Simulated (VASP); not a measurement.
# Sn2F (P6_3/mmc) in VASP: notebook

Sn2F is run at these levels: PBE; tasks: single point.

All numbers are computed with VASP 6.6.1; they aren't measurements. Logs are shortened: lines on timing, memory, paths and dates and some standing lists are left out, and cuts for length are marked.

### Step 1. The cell of the first run

Symmetry: P6_3/mmc, No. 194, hexagonal system. Conventional cell: a = 3.259 Å, b = 3.259 Å, c = 14.260 Å, α = 90.00°, β = 90.00°, γ = 120.00°. Sn (site symmetry 3m) has 3 F at 2.75 Å and 9 Sn at 3.26 to 3.63 Å within 3.7 Å. F (site symmetry -6m2) has 6 Sn at 2.75 Å and 6 F at 3.26 Å within 3.6 Å.

The cell was generated, and may not be a known phase.

### Step 2. Single point, PBE

File INCAR:

```
SYSTEM = Sn2F
PREC = Accurate ; ENCUT = 520
EDIFF = 1E-6 ; ISMEAR = 0
SIGMA = 0.1 ; LREAL = .False.
LASPH = .True. ; NELM = 100
ALGO = Normal ; ISIF = 2
LWAVE = .False. ; LCHARG = .True.
GGA = PE ; LELF = .True.
LVHAR = .True. ; NBANDS = 44
```

File KPOINTS:

```
Automatic mesh
0
Gamma
  6 6 2
  0 0 0
```

File POSCAR:

```
Sn2F
1.0
    3.2592704830      0.0000000000      0.0000000000
   -1.6296352415      2.8226110360      0.0000000000
    0.0000000000      0.0000000000     14.2595529668
Sn F
4 2
Direct
    0.6666666667      0.3333333333      0.8909935100
    0.3333333333      0.6666666667      0.3909935100
    0.6666666667      0.3333333333      0.6090064900
    0.3333333333      0.6666666667      0.1090064900
    0.0000000000      0.0000000000      0.7500000000
    0.0000000000      0.0000000000      0.2500000000
```

Potentials or basis: VASP PAW PBE potentials, release 64 (Sn_d, F).

Launch:

```
> cat potpaw_PBE.64/Sn_d/POTCAR potpaw_PBE.64/F/POTCAR > POTCAR
> mpirun -np 1 vasp_std > vasp.out
```

OUTCAR:

```text
SYSTEM = Sn2F
   PREC = Accurate
   ENCUT = 520
   EDIFF = 1E-6
   ISMEAR = 0
   LREAL = .False.
   LASPH = .True.
   NELM = 100
   ISIF = 2
   GGA = PE

 ion  position               nearest neighbor table
   1  0.667  0.333  0.891-   5 2.75   5 2.75   5 2.75   4 3.63   4 3.63   4 3.63
   2  0.333  0.667  0.391-   6 2.75   6 2.75   6 2.75   3 3.63   3 3.63   3 3.63
   3  0.667  0.333  0.609-   5 2.75   5 2.75   5 2.75   2 3.63   2 3.63   2 3.63
   4  0.333  0.667  0.109-   6 2.75   6 2.75   6 2.75   1 3.63   1 3.63   1 3.63
   5  0.000  0.000  0.750-   1 2.75   3 2.75   1 2.75   3 2.75   1 2.75   3 2.75
   6  0.000  0.000  0.250-   2 2.75   4 2.75   2 2.75   4 2.75   2 2.75   4 2.75

  LATTYP: Found a hexagonal cell.
 ALAT       =     3.2592704830
 C/A-ratio  =     4.3750750486

  Lattice vectors:

 A1 = (   3.2592704830,   0.0000000000,   0.0000000000)
 A2 = (  -1.6296352415,   2.8226110360,   0.0000000000)
 A3 = (   0.0000000000,   0.0000000000,  14.2595529668)

Analysis of symmetry for initial positions (statically):
=====================================================================
 Subroutine PRICEL returns:
 Original cell was already a primitive cell.

 Routine SETGRP: Setting up the symmetry group for a
 hexagonal supercell.

 Subroutine GETGRP returns: Found 24 space group operations
 (whereof 12 operations were pure point group operations)
 out of a pool of 24 trial point group operations.

The static configuration has the point symmetry D_3d.
 The point group associated with its full space group is D_6h.

Analysis of symmetry for dynamics (positions and initial velocities):
=====================================================================
 Subroutine PRICEL returns:
 Original cell was already a primitive cell.

 Routine SETGRP: Setting up the symmetry group for a
 hexagonal supercell.

 Subroutine GETGRP returns: Found 24 space group operations
 (whereof 12 operations were pure point group operations)
 out of a pool of 24 trial point group operations.

The dynamic configuration has the point symmetry D_3d.
 The point group associated with its full space group is D_6h.

 Subroutine INISYM returns: Found 24 space group operations
 (whereof 12 operations are pure point group operations),
 and found     1 'primitive' translations

[... 91 lines left out ...]
   EDIFF  = 0.1E-05   stopping-criterion for ELM
   LREAL  =      F    real-space projection
   EDIFFG = 0.1E-04   stopping-criterion for IOM
   NSW    =      0    number of steps for IOM
   IBRION =     -1    ionic relax: 0-MD 1-quasi-New 2-CG
   NFREE  =      0    steps in history (QN), initial steepest desc. (CG)
   ISIF   =      2    stress and relaxation
   ISYM   =      2    0-nonsym 1-usesym 2-fastsym
   POTIM  = 0.5000    time-step for ionic-motion
   TEBEG  =    0.0;   TEEND  =   0.0 temperature during run
   PSTRESS=    0.0 pullay stress
   NELECT =      70.0000    total number of electrons
   NUPDOWN=      -1.0000    fix difference up-down
   EMIN   =  10.00;   EMAX   =-10.00  energy-range for DOS
   EFERMI =   0.00;   METHOD = LEGACY
   ISMEAR =     0;   SIGMA  =   0.10  broadening in eV -4-tet -1-fermi 0-gaus
   EFERMI_NEDOS =   21; number of points for ismear=-14 and -15
   IALGO  =     38    algorithm
   IMIX   =      4    mixing-type and parameters
     AMIX     =   0.40;   BMIX     =  1.00
     AMIX_MAG =   1.60;   BMIX_MAG =  1.00
  volume/ion in A,a.u.               =      21.86       147.54
  Fermi-wavevector in a.u.,A,eV,Ry     =   1.327848  2.509269 23.989528  1.763181
  Thomas-Fermi vector in A             =   2.457130
   LORBIT       =      0    0 simple, 1 ext, 2 COOP (PROOUT), +10 PAW based schemes
   GGA     = PE    functional components
   LHFCALC =     F    Hartree Fock is set to
   AEXX    =    0.0000 exact exchange contribution
   IVDW    =     0    specifies the selected vdW correction
   LEPSILON=     F    determine dielectric tensor
   LRPA    =     F    only Hartree local field effects (RPA)
 non-spin polarized calculation
 Gauss-broadening in eV      SIGMA  =   0.10
  energy-cutoff  :      520.00
  volume of cell :      131.18
 maximum number of plane-waves:      3588
   NGX = 13   NGY = 13   NGZ = 53

 number of electron      70.0000029 magnetization

 Free energy of the ion-electron system (eV)
  ---------------------------------------------------
  ext. energy  EPLUGINS =         0.00000000
  ---------------------------------------------------
  free energy    TOTEN  =       -23.99555731 eV

  energy without entropy =      -23.97194851  energy(sigma->0) =      -23.98375291

 E-fermi :   6.7780     XC(G=0): -10.1196

 val. band max:        6.7107568783   @ k =   0.1667   0.1667   0.5000
 cond. band min:       6.7870719281   @ k =   0.1667  -0.0000   0.0000
 fundamental gap:      0.0763150498
 Fermi energy:         6.7779546851

 k-point     1 :       0.0000    0.0000    0.0000
  band No.  band energies     occupation
      1     -16.3421      2.00000
      2     -16.3411      2.00000
      3     -15.0050      2.00000
      4     -15.0046      2.00000
      5     -14.9922      2.00000
      6     -14.9919      2.00000
[... 647 lines left out ...]
     43       9.9435      0.00000
     44       9.9435      0.00000

------------------------ aborting loop because EDIFF is reached ----------------------------------------

  FORCE on cell =-STRESS in cart. coord.  units (eV):
  Direction    XX          YY          ZZ          XY          YZ          ZX
  --------------------------------------------------------------------------------------
  -------------------------------------------------------------------------------------
  Total       -0.1448396     -0.1448396      0.0764606     -0.0000000      0.0000000      0.0000000
  in kB       -1.7689705     -1.7689705      0.9338373     -0.0000000      0.0000000      0.0000000
  external PRESSURE =      -0.8680346 kB  Pullay stress =       0.0000000 kB

 VOLUME and BASIS-vectors are now :
 -----------------------------------------------------------------------------
  energy-cutoff  :      520.00
  volume of cell :      131.18
      direct lattice vectors                 reciprocal lattice vectors
     3.259270483  0.000000000  0.000000000     0.306817125  0.177140950  0.000000000
    -1.629635241  2.822611036  0.000000000     0.000000000  0.354281900  0.000000000
     0.000000000  0.000000000 14.259552967     0.000000000  0.000000000  0.070128426

 POSITION                                       TOTAL-FORCE (eV/Angst)
 -----------------------------------------------------------------------------------
      1.62964      0.94087     12.70517        -0.000000      0.000000      0.008832
     -0.00000      1.88174      5.57539         0.000000     -0.000000      0.008832
      1.62964      0.94087      8.68416        -0.000000      0.000000     -0.008832
     -0.00000      1.88174      1.55438         0.000000     -0.000000     -0.008832
      0.00000      0.00000     10.69466         0.000000      0.000000      0.000000
      0.00000      0.00000      3.56489         0.000000     -0.000000      0.000000
 -----------------------------------------------------------------------------------
    total drift:                               -0.000000      0.000000      0.000000

  FREE ENERGIE OF THE ION-ELECTRON SYSTEM (eV)
  ---------------------------------------------------
  free  energy   TOTEN  =       -23.9955573073 eV

  energy  without entropy=      -23.9719485100  energy(sigma->0) =      -23.98375291
```

stdout:

```text
POSCAR found type information on POSCAR SnF
 POSCAR found :  2 types and       6 ions
 scaLAPACK will be used
 LDA part: xc-table for (Slater+PW92), standard interpolation
 POSCAR, INCAR and KPOINTS ok, starting setup
 FFT: planning ... GRIDC
 FFT: planning ... GRID_SOFT
 FFT: planning ... GRID
 WAVECAR not read
 entering main loop
```

It took 92 s on 1 thread of Intel Xeon (Emerald Rapids), shared host; peak memory 0.26 GiB.

Results:

```
Free energy            : -23.9956 eV
Pressure               : -0.1 GPa
Largest force          : 0.009 eV/Å
Band gap on the k mesh : zero (bands 35 and 36 overlap by 4.85 eV)
```

Forces in eV/Å, atoms in the order of the input:
```
Sn   0.000  0.000  0.009
Sn   0.000  0.000  0.009
Sn   0.000  0.000 -0.009
Sn   0.000  0.000 -0.009
F    0.000  0.000  0.000
F    0.000  0.000  0.000
```

Stress tensor (GPa, compression positive):
```
-0.18  0.00  0.00
 0.00 -0.18  0.00
 0.00  0.00  0.09
```

Caveat: the k points lie up to 0.37 Å⁻¹ apart, too coarse for converged energies and pressures of a metal; spin-orbit coupling is left out, which moves the levels of the heavy elements.

### Step 3. Single point, PBE

This run uses another cell than the first one, of 21.78 Å³/atom.

File INCAR:

```
ALGO = Normal
EDIFF = 1E-7
ENCUT = 520
GGA = PE
ISIF = 2
ISMEAR = 0
LASPH = True
LCHARG = False
LREAL = False
LWAVE = False
NBANDS = 44
NELM = 80
PREC = Accurate
SIGMA = 0.1
```

File KPOINTS:

```
k-points
0
Gamma
  12 12 4
```

File POSCAR:

```
Sn2F
1.0
    3.2746256855      0.0000000000      0.0000000000
   -1.6373128428      2.8359090316      0.0000000000
    0.0000000000      0.0000000000     14.0696872532
Sn F
4 2
Direct
    0.6666666667      0.3333333333      0.8927821659
    0.3333333333      0.6666666667      0.3927821659
    0.6666666667      0.3333333333      0.6072178341
    0.3333333333      0.6666666667      0.1072178341
    0.0000000000      0.0000000000      0.7500000000
    0.0000000000      0.0000000000      0.2500000000
```

Potentials or basis: VASP PAW PBE potentials, release 64 (Sn_d, F).

Launch:

```
> cat potpaw_PBE.64/Sn_d/POTCAR potpaw_PBE.64/F/POTCAR > POTCAR
> mpirun -np 1 vasp_std > vasp.out
```

OUTCAR:

```text
EDIFF = 1E-7
   ENCUT = 520
   GGA = PE
   ISIF = 2
   ISMEAR = 0
   LASPH = True
   LREAL = False
   NELM = 80
   PREC = Accurate

 ion  position               nearest neighbor table
   1  0.667  0.333  0.893-   5 2.76   5 2.76   5 2.76   4 3.56   4 3.56   4 3.56
   2  0.333  0.667  0.393-   6 2.76   6 2.76   6 2.76   3 3.56   3 3.56   3 3.56
   3  0.667  0.333  0.607-   5 2.76   5 2.76   5 2.76   2 3.56   2 3.56   2 3.56
   4  0.333  0.667  0.107-   6 2.76   6 2.76   6 2.76   1 3.56   1 3.56   1 3.56
[... 1339 lines left out ...]
  -------------------------------------------------------------------------------------
  Total       -0.0992885     -0.0992885     -0.1341813      0.0000000      0.0000000      0.0000000
  in kB       -1.2175064     -1.2175064     -1.6453718      0.0000000      0.0000000      0.0000000
  external PRESSURE =      -1.3601282 kB  Pullay stress =       0.0000000 kB

 VOLUME and BASIS-vectors are now :
 -----------------------------------------------------------------------------
  energy-cutoff  :      520.00
  volume of cell :      130.66
      direct lattice vectors                 reciprocal lattice vectors
     3.274625686  0.000000000  0.000000000     0.305378415  0.176310310  0.000000000
    -1.637312843  2.835909032  0.000000000     0.000000000  0.352620620  0.000000000
     0.000000000  0.000000000 14.069687253     0.000000000  0.000000000  0.071074785

 POSITION                                       TOTAL-FORCE (eV/Angst)
 -----------------------------------------------------------------------------------
      1.63731      0.94530     12.56117         0.000000     -0.000000      0.006435
     -0.00000      1.89061      5.52632        -0.000000      0.000000      0.006435
      1.63731      0.94530      8.54337         0.000000     -0.000000     -0.006435
     -0.00000      1.89061      1.50852        -0.000000     -0.000000     -0.006435
      0.00000      0.00000     10.55227        -0.000000      0.000000      0.000000
      0.00000      0.00000      3.51742        -0.000000      0.000000      0.000000
 -----------------------------------------------------------------------------------
    total drift:                                0.000000      0.000000      0.000000

  FREE ENERGIE OF THE ION-ELECTRON SYSTEM (eV)
  ---------------------------------------------------
  free  energy   TOTEN  =       -23.8696305202 eV

  energy  without entropy=      -23.8571784889  energy(sigma->0) =      -23.86340450
```

stdout:

```text
POSCAR found type information on POSCAR SnF
 POSCAR found :  2 types and       6 ions
 scaLAPACK will be used
 LDA part: xc-table for (Slater+PW92), standard interpolation
 POSCAR, INCAR and KPOINTS ok, starting setup
 FFT: planning ... GRIDC
 FFT: planning ... GRID_SOFT
 FFT: planning ... GRID
 WAVECAR not read
 entering main loop
```

Wall time 6.7 min (1 thread of Intel Xeon (Emerald Rapids), shared host); peak memory 0.4 GiB.

What came out:

```yaml
Free_energy: -23.8696 eV
Pressure: -0.1 GPa
Largest_force: 0.006 eV/Å
Band_gap_on_the_k_mesh: zero (bands 35 and 36 overlap by 4.98 eV)
```

Forces on the atoms (eV/Å):
```
Sn   0.000  0.000  0.006
Sn   0.000  0.000  0.006
Sn   0.000  0.000 -0.006
Sn   0.000  0.000 -0.006
F    0.000  0.000  0.000
F    0.000  0.000  0.000
```

Levels at points of the mesh, in eV from the Fermi level:
| k point | band 30 | band 31 | band 32 | band 33 | band 34 | band 35 | band 36 | band 37 | band 38 | band 39 |
| --- | --- | --- | --- | --- | --- | --- | --- | --- | --- | --- |
| (0.00, 0.00, 0.00) | -3.98 | -3.98 | -3.94 | -2.53 | -0.06 | 1.36 | 4.09 | 7.38 | 7.38 | 7.41 |
| (0.50, 0.00, 0.00) | -4.27 | -4.27 | -4.26 | -2.81 | -2.72 | -2.44 | -1.36 | 1.69 | 2.01 | 2.80 |
| (0.00, 0.00, 0.50) | -3.98 | -3.98 | -3.98 | -1.38 | -1.38 | 2.81 | 2.81 | 7.44 | 7.44 | 7.44 |
| (0.50, 0.00, 0.50) | -4.27 | -4.25 | -4.25 | -2.84 | -2.84 | -1.86 | -1.86 | 1.86 | 1.86 | 3.38 |

Caveat: spin-orbit coupling is left out, which moves the levels of the heavy elements.

The gap in the log of VASP goes by the Fermi energy; the results here count the filled bands.